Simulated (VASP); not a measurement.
Set up this calculation in VASP 6.6.1, as the native input.

```
Task                   : single point
Functional             : PBE
Potentials or basis    : VASP PAW PBE potentials, release 64 (Be)
Cutoff                 : 520 eV
k mesh                 : 26 × 26 × 22
Occupations            : gaussian, width 0.1 eV
Spin                   : no spin polarisation
Dipole correction      : no
Further INCAR settings : ALGO = Fast; EDIFF = 1e-07; NBANDS = 7
```

The structure of Be lies in POSCAR:

```
Be
1.0
    2.0221672259      0.0000000000      0.0000000000
    0.0000000000      2.0221672259      0.0000000000
    0.0000000000      0.0000000000      2.6495220670
Be
1
Direct
    0.0000000000      0.0000000000      0.0000000000
```

The cell was generated, and may not be a known phase.

These files were run (other wordings do the same):

INCAR

```
SYSTEM = Be
ALGO = Fast
EDIFF = 1E-7
ENCUT = 520
GGA = PE
ISIF = 2
ISMEAR = 0
LASPH = .TRUE.
LCHARG = .FALSE.
LREAL = .FALSE.
LWAVE = .FALSE.
NBANDS = 7
NELM = 60
PREC = Accurate
SIGMA = 0.1
```

KPOINTS

```
k-points
0
G
  26 26 22
  0 0 0
```

Potentials or basis: VASP PAW PBE potentials, release 64 (Be).

Run with:

```bash
$ cat potpaw_PBE.64/Be/POTCAR > POTCAR
$ mpirun -np 1 vasp_std > vasp.out
```

It gave:

The pressure is 0.1 GPa and the band gap on the k mesh is zero (bands 1 and 2 overlap by 9.15 eV).

Run time: 36 s on 1 thread of AMD EPYC 7R13 Processor (Zen 3), on a shared host, peak memory 0.16 GiB.
